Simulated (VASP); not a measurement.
A run of VASP 6.6.1 is set up as follows.

Contents of INCAR:

```
  ALGO = Normal
  EDIFF = 1E-8
  ENCUT = 520
  GGA = PE
  ISIF = 2
  ISMEAR = -1
  LASPH = T
  LCHARG = F
  LEFG = T
  LREAL = F
  LWAVE = F
  NBANDS = 12
  NELM = 80
  PREC = Accurate
  SIGMA = 0.05
```

Contents of KPOINTS:

```
k-points
0
Gamma
  15 15 15
```

The input POSCAR:

```
In
1.0
    0.0000000000      2.3754817403      2.3754817403
    2.3754817403      0.0000000000      2.3754817403
    2.3754817403      2.3754817403      0.0000000000
In
1
Direct
    0.0000000000      0.0000000000      0.0000000000
```

Potentials or basis: VASP PAW PBE potentials, release 64 (In_d).

Command:

```sh
$ cat potpaw_PBE.64/In_d/POTCAR > POTCAR
$ mpirun -np 1 vasp_std > vasp.out
```

(1) What does it give for the pressure?

Results:

(1) 0.9 GPa.

Caveat: without QUAD_EFG the Cq values of the log hold for a quadrupole moment of 1 mb, not for the nuclei.

The VASP run behind this took 61 s of wall time on one MPI rank of Intel Xeon Platinum 8259CL (Skylake/Cascade Lake). The host was shared with other jobs, which can slow a run.
